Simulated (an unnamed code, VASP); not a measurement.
B2O: VASP beside the unnamed code

File INCAR:

```
SYSTEM = B2O
  PREC = Accurate
  ENCUT = 520
  EDIFF = 1E-7
  ISMEAR = 0
  SIGMA = 0.15
  LREAL = .False.
  LASPH = .True.
  NELM = 60
  ALGO = Fast
  ISIF = 2
  LWAVE = .False.
  LCHARG = .False.
  GGA = PE
  IVDW = 12
  NBANDS = 21
```

File KPOINTS:

```
regular mesh
0
Gamma
  21 21 6
  0 0 0
```

POSCAR

```
B2O
1.0
    2.4452864092      0.0000000000      0.0000000000
   -1.2226432046      2.1176801499      0.0000000000
    0.0000000000      0.0000000000     10.4878334090
B O
4 2
Direct
    0.0000000000      0.0000000000      0.4099026039
    0.0000000000      0.0000000000      0.5900973961
    0.6666666667      0.3333333333      0.0293462865
    0.3333333333      0.6666666667      0.9706537135
    0.6666666667      0.3333333333      0.3525784977
    0.3333333333      0.6666666667      0.6474215023
```

Input for the unnamed code:

```yaml
crystal:
  lattice:
    - [2.4452864092, 0.0, 0.0]
    - [-1.2226432046, 2.1176801499, 0.0]
    - [0.0, 0.0, 10.487833409]
  atoms:
    - { symbol: B, position: [0.0, 0.0, 0.4099026039] }
    - { symbol: B, position: [0.0, 0.0, 0.5900973961] }
    - { symbol: B, position: [0.6666666667, 0.3333333333, 0.0293462865] }
    - { symbol: B, position: [0.3333333333, 0.6666666667, 0.9706537135] }
    - { symbol: O, position: [0.6666666667, 0.3333333333, 0.3525784977] }
    - { symbol: O, position: [0.3333333333, 0.6666666667, 0.6474215023] }
basis:
  ecutwfc: 520.0
kpoints:
  mp_grid: { grid: [21, 21, 6] }
hamiltonian:
  xc: pbe
  dispersion: d3bj
scf:
  occupations: { method: gaussian, width: 0.15 }
output:
  forces: true
  stress: true
  eigenvalues: true
```

Alike in both runs: task single point; functional PBE; dispersion D3(BJ); k mesh 21 × 21 × 6; occupations gaussian, width 0.15 eV; no spin polarisation.

|  | VASP | unnamed code |
| --- | --- | --- |
| version | VASP 6.6.1 | unnamed code |
| potentials or method | VASP PAW PBE potentials, release 64 (B, O) | scalar-relativistic, plane waves, PAW |
| plane-wave cutoff (eV) | 520 | 520 |
| valence electrons in the cell | 24 | 24 |

VASP gave:

| Quantity | Value |
| --- | --- |
| gap on the k mesh at the Fermi level (eV) | none |
| pressure (GPa) | 9.5 |
| traceless stress, the component that is largest in VASP (GPa) | -19.41 |
| rms of the force components (eV/Å) | 0.559 |

What did the unnamed code give for the same quantities?

gap on the k mesh at the Fermi level (eV): none; pressure (GPa): 9.1; traceless stress, the component that is largest in VASP (GPa): -18.86; rms of the force components (eV/Å): 0.555.

Atom by atom the forces differ by 0.006 eV/Å (rms over components). A gap of «none» marks a metal or a gap that the smearing closes.

Time and hardware:

- unnamed code: 8.7 s of wall time on 2 threads of an Arm Neoverse V1, started by `dft run input.yaml --threads 2 --pin off --max-ram 4096MiB --backend cpu --events-out ev --progress --plain --runs-dir out`.

Each run was timed once on a shared host, so it is rough. A run may also have computed things that aren't shown. The unnamed code was a development build. These times show the scale of the cost.
